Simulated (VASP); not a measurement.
Input of a VASP 6.6.1 run:

The input POSCAR:

```
Si
1.0
    3.8512901891      0.0000000000      0.0000000000
   -1.9256450945      3.3353151411      0.0000000000
    0.0000000000      0.0000000000      6.3320990569
Si
4
Direct
    0.3333333333      0.6666666667      0.0001570648
    0.6666666667      0.3333333333      0.5001570648
    0.3333333333      0.6666666667      0.3748429352
    0.6666666667      0.3333333333      0.8748429352
```

INCAR.step1

```
ALGO = Normal
EDIFF = 1E-5
ENCUT = 520
GGA = PE
ISIF = 2
ISMEAR = 0
LASPH = True
LCHARG = False
LREAL = False
LWAVE = True
NBANDS = 16
NELM = 60
PREC = Accurate
SIGMA = 0.01
```

File INCAR.step2:

```
ALGO = Normal
EDIFF = 1E-6
ENCUT = 520
GGA = PE
HFSCREEN = 0.2079
ISIF = 2
ISMEAR = 0
ISTART = 1
LASPH = True
LCHARG = False
LHFCALC = True
LREAL = False
LWAVE = False
NBANDS = 16
NELM = 60
PREC = Accurate
PRECFOCK = Normal
SIGMA = 0.01
```

Contents of KPOINTS:

```
k-points
0
Gamma
  6 6 4
```

Potentials or basis: VASP PAW PBE potentials, release 64 (Si).

Launch:

```console
$ cat potpaw_PBE.64/Si/POTCAR > POTCAR
$ cp INCAR.step1 INCAR
$ mpirun -np 1 vasp_std > vasp.out
$ cp INCAR.step2 INCAR
$ mpirun -np 1 vasp_std > vasp.out
```

Predict the band gap on the k mesh.

0.98 eV (least direct gap 1.61 eV).

Predict the pressure.

-1.3 GPa.

What does it give for the largest force?

0.020 eV/Å.

Forces in eV/Å, atoms in the order of the input:
```
Si   0.000  0.000 -0.020
Si   0.000  0.000 -0.020
Si   0.000  0.000  0.020
Si   0.000  0.000  0.020
```

Caveat: the cell differs from its parent crystal (epitaxial xy strain +0.5%); the PAW data sets were made with another functional, which shifts forces and pressure a little. A k mesh can miss the band edges.

Timing: the HSE06 single point behind this (4 atoms in its input) needed 43 min (wall time) on one MPI rank of AMD EPYC 7R43 (Zen 3). The host was shared with other jobs.
